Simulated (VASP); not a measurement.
Input of a VASP 6.6.1 run:

The input INCAR:

```
SYSTEM = Hf6SiO16
PREC = Accurate
ENCUT = 520
EDIFF = 1E-6
ISMEAR = -1
SIGMA = 0.01
LREAL = .False.
LASPH = .True.
NELM = 120
ALGO = Normal
ISIF = 2
LWAVE = .False.
LCHARG = .False.
GGA = PE
NBANDS = 97
NELECT = 164.0
GGA_COMPAT = .False.
```

The input KPOINTS:

```
Automatic mesh
0
Gamma
  1 1 1
  0.25 0.25 0.25
```

The input POSCAR:

```
Hf6SiO16
1.0
   -0.8929106200      5.2124939800      5.2775973300
    4.2687115500      0.0000000000      5.2725637200
    5.1616221700      5.2124939800     -0.0050336100
Hf Si O
6 1 16
Direct
    0.4396380401      0.2740764676      0.0305860881
    0.9167870779      0.7845096419      0.5240103189
    0.0075520006      0.7869469700      0.9476502191
    0.0969094445      0.2331481874      0.4928983383
    0.5445110099      0.7436980912      0.9766783591
    0.9741129920      0.2368475925      0.0626045718
    0.6414429112      0.4367971040      0.4868858022
    0.0850589309      0.8784783493      0.6195544430
    0.6606151438      0.3587664804      0.0477223529
    0.0890629680      0.4230445860      0.1444752071
    0.6153570642      0.8865342428      0.6691206179
    0.3241431786      0.6607975596      0.9516490633
    0.8313443448      0.2012242427      0.4035837649
    0.3875581914      0.1138430249      0.3395335066
    0.9006075087      0.5878686696      0.8739506688
    0.2914757061      0.0399591142      0.0486437677
    0.7965147725      0.5170053376      0.5224013782
    0.0500872716      0.1249174193      0.8144920116
    0.5481687957      0.6218469366      0.2909710650
    0.1557024204      0.4879005695      0.4955830154
    0.6934406493      0.9742012908      0.9711686257
    0.4748880195      0.3724621123      0.7037157020
    0.9382857001      0.8988308307      0.2103030238
```

Potentials or basis: VASP PAW PBE potentials, release 64 (Hf_pv, Si, O).

Command:

```console
$ cat potpaw_PBE.64/Hf_pv/POTCAR potpaw_PBE.64/Si/POTCAR potpaw_PBE.64/O/POTCAR > POTCAR
$ mpirun -np 1 vasp_std > vasp.out
```

Task: Estimate the largest force.

Result: 0.232 eV/Å.

Forces in eV/Å, atoms in the order of the input:
```
Hf   0.001  0.019  0.053
Hf  -0.027  0.066 -0.062
Hf  -0.070 -0.040  0.119
Hf   0.075  0.029  0.026
Hf  -0.055  0.057 -0.061
Hf   0.008 -0.035 -0.027
Si  -0.024  0.009  0.010
O    0.121 -0.052 -0.074
O   -0.114 -0.070  0.079
O   -0.089  0.010  0.088
O   -0.001  0.140  0.014
O    0.135  0.062 -0.096
O   -0.127  0.043  0.003
O    0.038 -0.127 -0.001
O    0.095 -0.014 -0.052
O    0.001 -0.017  0.040
O   -0.020  0.100  0.062
O   -0.051 -0.086 -0.059
O   -0.099 -0.187  0.095
O    0.019 -0.145 -0.037
O    0.032 -0.013 -0.051
O    0.119  0.169 -0.085
O    0.031  0.081  0.017
```

Caveat: the k points lie up to 0.55 Å⁻¹ apart; the cell carries a net charge on a neutralising background, which shifts energy and pressure.

Cost: the PBE single point behind this (23 atoms in its input) took 4.3 min of wall time on one MPI rank of Intel Xeon (Emerald Rapids). The host was shared with other jobs, which can slow a run.
